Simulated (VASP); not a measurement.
# BiSe2 (P6/mmm) in VASP: single point with PBE

Aim: the single point of BiSe2 with PBE.

Program: VASP 6.6.1. These are calculated values, not measurements. Logs are shortened: lines on timing, memory, paths and dates and some standing lists are left out, and cuts for length are marked.

## 1. The cell of the first run

Symmetry: P6/mmm, No. 191, hexagonal system. The conventional cell has a = 3.640 Å, b = 3.640 Å, c = 8.658 Å, α = 90.00°, β = 90.00°, γ = 120.00°. Bi (site symmetry 6/mmm) has 6 Bi at 3.64 Å within 4.8 Å. Within 2.8 Å of Se (site symmetry -6m2) lie 3 Se at 2.10 Å.

## 2. Single point, PBE

INCAR reads:

```
ALGO = Normal ; EDIFF = 1E-6
ENCUT = 520 ; GGA = PE
ISIF = 2 ; ISMEAR = 0
LASPH = T ; LCHARG = F
LREAL = F ; LWAVE = F
NBANDS = 20 ; NELM = 80
PREC = Accurate ; SIGMA = 0.1
```

KPOINTS reads:

```
k-points
0
Gamma
  6 6 2
```

POSCAR reads:

```
BiSe2
1.0
    3.6404637700      0.0000000000      0.0000000000
   -1.8202318800      3.1527341000      0.0000000000
    0.0000000000      0.0000000000      8.6581865100
Bi Se
1 2
Direct
    0.0000000000      0.0000000000      0.5000000000
    0.3333333300      0.6666666700      0.0000000000
    0.6666666700      0.3333333300      0.0000000000
```

Potentials or basis: VASP PAW PBE potentials, release 64 (Bi_d, Se).

Started as:

```sh
> cat potpaw_PBE.64/Bi_d/POTCAR potpaw_PBE.64/Se/POTCAR > POTCAR
> mpirun -np 1 vasp_std > vasp.out
```

OUTCAR:

```text
EDIFF = 1E-6
   ENCUT = 520
   GGA = PE
   ISIF = 2
   ISMEAR = 0
   LASPH = T
   LREAL = F
   NELM = 80
   PREC = Accurate

 ion  position               nearest neighbor table
   1  0.000  0.000  0.500-
   2  0.333  0.667  0.000-   3 2.10   3 2.10   3 2.10
   3  0.667  0.333  0.000-   2 2.10   2 2.10   2 2.10

  LATTYP: Found a hexagonal cell.
 ALAT       =     3.6404637700
 C/A-ratio  =     2.3783196474

  Lattice vectors:

 A1 = (   3.6404637700,   0.0000000000,   0.0000000000)
 A2 = (  -1.8202318800,   3.1527341000,   0.0000000000)
 A3 = (   0.0000000000,   0.0000000000,   8.6581865100)

Analysis of symmetry for initial positions (statically):
=====================================================================
 Subroutine PRICEL returns:
 Original cell was already a primitive cell.

 Routine SETGRP: Setting up the symmetry group for a
 hexagonal supercell.

 Subroutine GETGRP returns: Found 24 space group operations
 (whereof 24 operations were pure point group operations)
 out of a pool of 24 trial point group operations.

The static configuration has the point symmetry D_6h.

Analysis of symmetry for dynamics (positions and initial velocities):
=====================================================================
 Subroutine PRICEL returns:
 Original cell was already a primitive cell.

 Routine SETGRP: Setting up the symmetry group for a
 hexagonal supercell.

 Subroutine GETGRP returns: Found 24 space group operations
 (whereof 24 operations were pure point group operations)
 out of a pool of 24 trial point group operations.

The dynamic configuration has the point symmetry D_6h.

 Subroutine INISYM returns: Found 24 space group operations
 (whereof 24 operations are pure point group operations),
 and found     1 'primitive' translations

----------------------------------------------------------------------------------------

                                     Primitive cell

  volume of cell :      99.3736

  direct lattice vectors                    reciprocal lattice vectors
     3.640463770  0.000000000  0.000000000     0.274690277  0.158592505  0.000000000
    -1.820231880  3.152734100  0.000000000     0.000000000  0.317185011  0.000000000
     0.000000000  0.000000000  8.658186510     0.000000000  0.000000000  0.115497627

  length of vectors
     3.640463770  3.640463762  8.658186510     0.317185010  0.317185011  0.115497627

  position of ions in fractional coordinates (direct lattice)
     0.000000000  0.000000000  0.500000000
     0.333333330  0.666666670  0.000000000
     0.666666670  0.333333330  0.000000000

  ion indices of the primitive-cell ions
   primitive index   ion index
                 1           1
                 2           2
                 3           3

----------------------------------------------------------------------------------------

 KPOINTS: k-points

Automatic generation of k-mesh.
 Grid dimensions read from file:
 generate k-points for:    6    6    2

 Generating k-lattice:

  Cartesian coordinates                     Fractional coordinates (reciprocal lattice)
     0.045781713  0.026432084  0.000000000     0.166666667  0.000000000  0.000000000
     0.000000000  0.052864168  0.000000000     0.000000000  0.166666667  0.000000000
     0.000000000  0.000000000  0.057748814     0.000000000  0.000000000  0.500000000

  Length of vectors
     0.052864168  0.052864168  0.057748814

  Shift w.r.t. Gamma in fractional coordinates (k-lattice)
     0.000000000  0.000000000  0.000000000

 Subroutine IBZKPT returns following result:
 ===========================================

 Found     14 irreducible k-points:

 Following reciprocal coordinates:
            Coordinates               Weight
  0.000000  0.000000  0.000000      1.000000
  0.166667  0.000000  0.000000      6.000000
  0.333333 -0.000000  0.000000      6.000000
  0.500000  0.000000  0.000000      3.000000
  0.166667  0.166667  0.000000      6.000000
  0.333333  0.166667  0.000000     12.000000
  0.333333  0.333333  0.000000      2.000000
  0.000000  0.000000  0.500000      1.000000
  0.166667  0.000000  0.500000      6.000000
  0.333333 -0.000000  0.500000      6.000000
  0.500000  0.000000  0.500000      3.000000
  0.166667  0.166667  0.500000      6.000000
  0.333333  0.166667  0.500000     12.000000
  0.333333  0.333333  0.500000      2.000000
   k-points           NKPTS =     14   k-points in BZ     NKDIM =     14   number of bands    NBANDS=     20
   number of dos      NEDOS =    301   number of ions     NIONS =      3
   total plane-waves  NPLWV =  50176
   dimension x,y,z NGX =    28 NGY =   28 NGZ =   64
   dimension x,y,z NGXF=    56 NGYF=   56 NGZF=  128
   ions per type =               1   2
   NGX,Y,Z   is equivalent  to a cutoff of  12.79, 12.79, 12.29 a.u.
   NGXF,Y,Z  is equivalent  to a cutoff of  25.57, 25.57, 24.58 a.u.
 SYSTEM =  unknown system
   PREC   = accura    normal or accurate (medium, high low for compatibility)
   ISTART =      0    job   : 0-new  1-cont  2-samecut
   ICHARG =      2    charge: 1-file 2-atom 10-const
   ISPIN  =      1    spin polarized calculation?
   LNONCOLLINEAR =      F non collinear calculations
   LSORBIT =      F    spin-orbit coupling
   LASPH  =      T    aspherical Exc in radial PAW
   ENCUT  =  520.0 eV  38.22 Ry    6.18 a.u.   6.77  6.77 16.10*2*pi/ulx,y,z
   NELM   =     80;   NELMIN=  2; NELMDL= -5     # of ELM steps
   EDIFF  = 0.1E-05   stopping-criterion for ELM
   LREAL  =      F    real-space projection
   EDIFFG = 0.1E-04   stopping-criterion for IOM
   NSW    =      0    number of steps for IOM
   IBRION =     -1    ionic relax: 0-MD 1-quasi-New 2-CG
   NFREE  =      0    steps in history (QN), initial steepest desc. (CG)
   ISIF   =      2    stress and relaxation
   ISYM   =      2    0-nonsym 1-usesym 2-fastsym
   POTIM  = 0.5000    time-step for ionic-motion
   TEBEG  =    0.0;   TEEND  =   0.0 temperature during run
   PSTRESS=    0.0 pullay stress
   NELECT =      27.0000    total number of electrons
   NUPDOWN=      -1.0000    fix difference up-down
   EMIN   =  10.00;   EMAX   =-10.00  energy-range for DOS
   EFERMI =   0.00;   METHOD = LEGACY
   ISMEAR =     0;   SIGMA  =   0.10  broadening in eV -4-tet -1-fermi 0-gaus
   EFERMI_NEDOS =   21; number of points for ismear=-14 and -15
   IALGO  =     38    algorithm
   IMIX   =      4    mixing-type and parameters
     AMIX     =   0.40;   BMIX     =  1.00
     AMIX_MAG =   1.60;   BMIX_MAG =  1.00
  volume/ion in A,a.u.               =      33.12       223.54
  Fermi-wavevector in a.u.,A,eV,Ry     =   1.060325  2.003724 15.296888  1.124290
  Thomas-Fermi vector in A             =   2.195702
   LORBIT       =      0    0 simple, 1 ext, 2 COOP (PROOUT), +10 PAW based schemes
   GGA     = PE    functional components
   LHFCALC =     F    Hartree Fock is set to
   AEXX    =    0.0000 exact exchange contribution
   IVDW    =     0    specifies the selected vdW correction
   LEPSILON=     F    determine dielectric tensor
   LRPA    =     F    only Hartree local field effects (RPA)
 non-spin polarized calculation
 Gauss-broadening in eV      SIGMA  =   0.10
  energy-cutoff  :      520.00
  volume of cell :       99.37
 maximum number of plane-waves:      2700
 NGX is ok and might be reduce to    28
   NGX = 13   NGY = 13   NGZ = 33

 number of electron      27.0000010 magnetization

 Free energy of the ion-electron system (eV)
  ---------------------------------------------------
  ext. energy  EPLUGINS =         0.00000000
  ---------------------------------------------------
  free energy    TOTEN  =        -4.80679293 eV

  energy without entropy =       -4.77033707  energy(sigma->0) =       -4.78856500

 E-fermi :   3.8863     XC(G=0):  -8.3977

 val. band max:        3.8273797388   @ k =   0.1667   0.0000   0.5000
 cond. band min:       3.9047295807   @ k =   0.3333   0.1667   0.5000
 fundamental gap:      0.0773498419
 Fermi energy:         3.8862612194

 k-point     1 :       0.0000    0.0000    0.0000
  band No.  band energies     occupation
      1     -19.1891      2.00000
      2     -19.1891      2.00000
      3     -19.1352      2.00000
      4     -19.0867      2.00000
      5     -19.0867      2.00000
      6     -16.0207      2.00000
[... 12 lines left out ...]
     19      10.7418      0.00000
     20      11.9969      0.00000

 k-point     2 :       0.1667    0.0000    0.0000
  band No.  band energies     occupation
      1     -19.1925      2.00000
      2     -19.1661      2.00000
      3     -19.1202      2.00000
      4     -19.0967      2.00000
      5     -19.0892      2.00000
      6     -15.6631      2.00000
[... 12 lines left out ...]
     19      11.7135      0.00000
     20      12.1318      0.00000

 k-point     3 :       0.3333   -0.0000    0.0000
  band No.  band energies     occupation
      1     -19.2035      2.00000
      2     -19.1198      2.00000
      3     -19.1163      2.00000
      4     -19.0941      2.00000
      5     -19.0863      2.00000
      6     -14.6477      2.00000
[... 12 lines left out ...]
     19      10.1129      0.00000
     20      10.4800      0.00000

 k-point     4 :       0.5000    0.0000    0.0000
  band No.  band energies     occupation
      1     -19.2098      2.00000
      2     -19.1261      2.00000
      3     -19.0965      2.00000
      4     -19.0964      2.00000
      5     -19.0687      2.00000
      6     -13.6572      2.00000
[... 199 lines left out ...]
 k-point    13 :       0.3333    0.1667    0.5000
  band No.  band energies     occupation
      1     -19.1856      2.00000
      2     -19.1211      2.00000
      3     -19.1174      2.00000
      4     -19.1015      2.00000
      5     -19.0723      2.00000
      6     -13.7385      2.00000
[... 12 lines left out ...]
     19      10.5529      0.00000
     20      11.3701      0.00000

 k-point    14 :       0.3333    0.3333    0.5000
  band No.  band energies     occupation
      1     -19.1418      2.00000
      2     -19.1418      2.00000
      3     -19.1144      2.00000
      4     -19.1144      2.00000
      5     -19.0749      2.00000
      6     -12.4199      2.00000
[... 12 lines left out ...]
     19       9.0494      0.00000
     20       9.0494      0.00000

------------------------ aborting loop because EDIFF is reached ----------------------------------------

  FORCE on cell =-STRESS in cart. coord.  units (eV):
  Direction    XX          YY          ZZ          XY          YZ          ZX
  --------------------------------------------------------------------------------------
  -------------------------------------------------------------------------------------
  Total       23.6856742     23.6856741     -0.2452242      0.0000000      0.0000000      0.0000000
  in kB      381.8786161    381.8786145     -3.9536927      0.0000006      0.0000000      0.0000000
  external PRESSURE =     253.2678460 kB  Pullay stress =       0.0000000 kB

 VOLUME and BASIS-vectors are now :
 -----------------------------------------------------------------------------
  energy-cutoff  :      520.00
  volume of cell :       99.37
      direct lattice vectors                 reciprocal lattice vectors
     3.640463770  0.000000000  0.000000000     0.274690277  0.158592505  0.000000000
    -1.820231880  3.152734100  0.000000000     0.000000000  0.317185011  0.000000000
     0.000000000  0.000000000  8.658186510     0.000000000  0.000000000  0.115497627

 POSITION                                       TOTAL-FORCE (eV/Angst)
 -----------------------------------------------------------------------------------
      0.00000      0.00000      4.32909         0.000000      0.000000      0.000000
     -0.00000      2.10182      0.00000         0.000000      0.000000      0.000000
      1.82023      1.05091      0.00000        -0.000000     -0.000000      0.000000
 -----------------------------------------------------------------------------------
    total drift:                               -0.000000     -0.000000     -0.000000

  FREE ENERGIE OF THE ION-ELECTRON SYSTEM (eV)
  ---------------------------------------------------
  free  energy   TOTEN  =        -4.8067929274 eV

  energy  without entropy=       -4.7703370656  energy(sigma->0) =       -4.78856500
```

Wall time 33 s (1 thread of Intel Xeon Platinum 8488C (Sapphire Rapids), shared host); peak memory 0.22 GiB.

What came out:

```yaml
Free_energy: -4.8068 eV
Pressure: 25.3 GPa
```

Stress tensor (GPa, compression positive):
```
38.19  0.00  0.00
 0.00 38.19  0.00
 0.00  0.00 -0.40
```

Levels at points of the mesh, in eV from the Fermi level:
| k point | band 11 | band 12 | band 13 | band 14 | band 15 | band 16 |
| --- | --- | --- | --- | --- | --- | --- |
| (0.00, 0.00, 0.00) | -6.71 | -1.85 | -0.37 | -0.37 | 2.29 | 2.72 |
| (0.50, 0.00, 0.00) | -3.73 | -3.49 | -2.44 | 0.27 | 1.76 | 4.93 |
| (0.00, 0.00, 0.50) | -6.71 | -2.21 | -0.37 | -0.37 | 2.72 | 3.92 |
| (0.50, 0.00, 0.50) | -3.74 | -3.40 | -2.36 | 0.09 | 1.75 | 3.89 |

Caveat: the k points lie up to 0.36 Å⁻¹ apart; spin-orbit coupling is left out, which moves the levels of the heavy elements; this functional lacks dispersion, which binds the layers, so the pressure and a relaxed spacing across them are unreliable.
